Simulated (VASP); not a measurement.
Write the native input for VASP 6.6.1 that does the following.

```yaml
Task: single point
Functional: PBEsol
Potentials_or_basis: VASP PAW PBE potentials, release 64 (Ra_sv, Ge_d)
Cutoff: 500 eV
k_mesh: 8 × 8 × 8
Occupations: gaussian, width 0.05 eV
Spin: no spin polarisation
Dipole_correction: no
Further_INCAR_settings: ALGO = Normal; EDIFF = 1e-06; NBANDS = 19
```

The structure of RaGe lies in POSCAR:

```
RaGe
1.0
    4.0530181912      0.0000000000      0.0000000000
    0.0000000000      4.0530181912      0.0000000000
    0.0000000000      0.0000000000      4.0530181912
Ra Ge
1 1
Direct
    0.0000000000      0.0000000000      0.0000000000
    0.5000000000      0.5000000000      0.5000000000
```

These files were run (other wordings do the same):

INCAR

```
PREC = Accurate ; ENCUT = 500
EDIFF = 1E-6 ; ISMEAR = 0
SIGMA = 0.05 ; LREAL = F
LASPH = T ; NELM = 120
ALGO = Normal ; ISIF = 2
LWAVE = F ; LCHARG = T
GGA = PS ; LELF = T
LVHAR = T ; NBANDS = 19
GGA_COMPAT = F
```

KPOINTS

```
regular mesh
0
Gamma
  8 8 8
```

Potentials or basis: VASP PAW PBE potentials, release 64 (Ra_sv, Ge_d).

The run is started by

```console
$ cat potpaw_PBE.64/Ra_sv/POTCAR potpaw_PBE.64/Ge_d/POTCAR > POTCAR
$ mpirun -np 1 vasp_std > vasp.out
```

It gave:

```yaml
Pressure: 0.6 GPa
Band_gap_on_the_k_mesh: zero (bands 12 and 13 overlap by 3.25 eV)
```

Caveat: the PAW data sets were made with another functional, which shifts forces and pressure a little; spin-orbit coupling is left out, which moves the levels of the heavy elements.

It took 23 s on 1 thread of AMD EPYC 9R45 96-Core Processor (Zen 5) (shared host), peak memory 0.18 GiB.
